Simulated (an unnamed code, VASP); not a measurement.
## One calculation of BP4, two programs

```
B P
1.0
     3.99380    0.00000    0.00000
     0.00000    3.99380    0.00000
     0.00000    0.00000    6.65923
B P
1 4
Direct
  0.50000 0.50000 0.00000
  0.50000 0.00000 0.00000
  0.00000 0.50000 0.00000
  0.00000 0.00000 0.32023
  0.00000 0.00000 0.67977
```

Alike in both runs: task relaxation of cell and atoms; functional PBE; k mesh 4 × 4 × 4; occupations gaussian, width 0.1 eV; no spin polarisation.

```csv
,VASP,unnamed code
version,VASP 6.6.1,unnamed code
potentials or method,"VASP PAW PBE potentials, release 64 (B, P), cutoff 600 eV","scalar-relativistic, plane waves, PAW"
valence electrons in the cell,23,23
```

|  | VASP | unnamed code | unnamed code less VASP |
| --- | --- | --- | --- |
| gap on the k mesh at the Fermi level, each at its own relaxed structure (eV) | none | none | - |
| relaxed volume (Å³/atom) | 17.42 | 17.51 | +0.090 |
| relaxed length of the cell vector where the two differ most in proportion (Å) | 5.193 | 5.207 | +0.0138 |

A gap of «none» marks a metal or a gap that the smearing closes.

The k mesh is coarse, so the values compare programs but aren't converged. Noted on VASP's run: the volume moved by over 15 %.

Cost of the runs:

- unnamed code: 25 s of wall time on 1 thread of an Arm Neoverse V2, started by `dft run input.yaml --threads 1 --pin off --max-ram 2560MiB --backend cpu --events-out ev --progress --plain --runs-dir out`.

Each run was timed once on a host shared with other jobs, which can slow it. The unnamed code's time covers its whole relaxation, of 10 steps. The unnamed code was a development build.
